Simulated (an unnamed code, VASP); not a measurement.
Two plane-wave programs on ZrC

```
Zr C
1.0
     3.33549    0.00000    0.00000
    -1.66774    2.88862    0.00000
     0.00000    0.00000   16.26181
Zr C
6 6
Direct
  0.00000 0.00000 0.99970
  0.33333 0.66667 0.16667
  0.00000 0.00000 0.33363
  0.66667 0.33333 0.49970
  0.33333 0.66667 0.66667
  0.66667 0.33333 0.83363
  0.66667 0.33333 0.08199
  0.66667 0.33333 0.25134
  0.33333 0.66667 0.41667
  0.00000 0.00000 0.58199
  0.00000 0.00000 0.75134
  0.33333 0.66667 0.91667
```

Alike in both runs: functional PBE; k mesh 12 × 12 × 3; occupations gaussian, width 0.1 eV; no spin polarisation.

The unnamed code relaxed the structure, and its values are those at the end. VASP's run is a single point on that final structure, the one shown.

|  | VASP | unnamed code |
| --- | --- | --- |
| version | VASP 6.6.1 | unnamed code |
| potentials or method | VASP PAW PBE potentials, release 64 (Zr_sv, C) | scalar-relativistic, plane waves, PAW |
| plane-wave cutoff (eV) | 520 | 420 |
| valence electrons in the cell | 96 | 96 |

The unnamed code gave:

| Property | Result |
| --- | --- |
| gap on the k mesh at the Fermi level (eV) | none |
| pressure (GPa) | 0.0 |

**Question.** Which values does VASP return?

**Answer.** gap on the k mesh at the Fermi level (eV): none; pressure (GPa): 0.2.

A gap of «none» marks a metal or a gap that the smearing closes.

Time and hardware:

|  | unnamed code | VASP |
| --- | --- | --- |
| wall time | 138 s | not given |
| run on | 1 thread | 1 core |
| processor | Arm Neoverse V1 | Intel Xeon Platinum 8488C (Sapphire Rapids) |
| launch command | `dft run input.yaml --threads 1 --pin off --max-ram 2560MiB --backend cpu --events-out ev --progress --plain --runs-dir out` | `mpirun -np 1 vasp_std > vasp.out` |

Each run was timed once on a shared host, so it is rough. The unnamed code's time covers its whole relaxation, of 6 steps. The unnamed code was a development build.
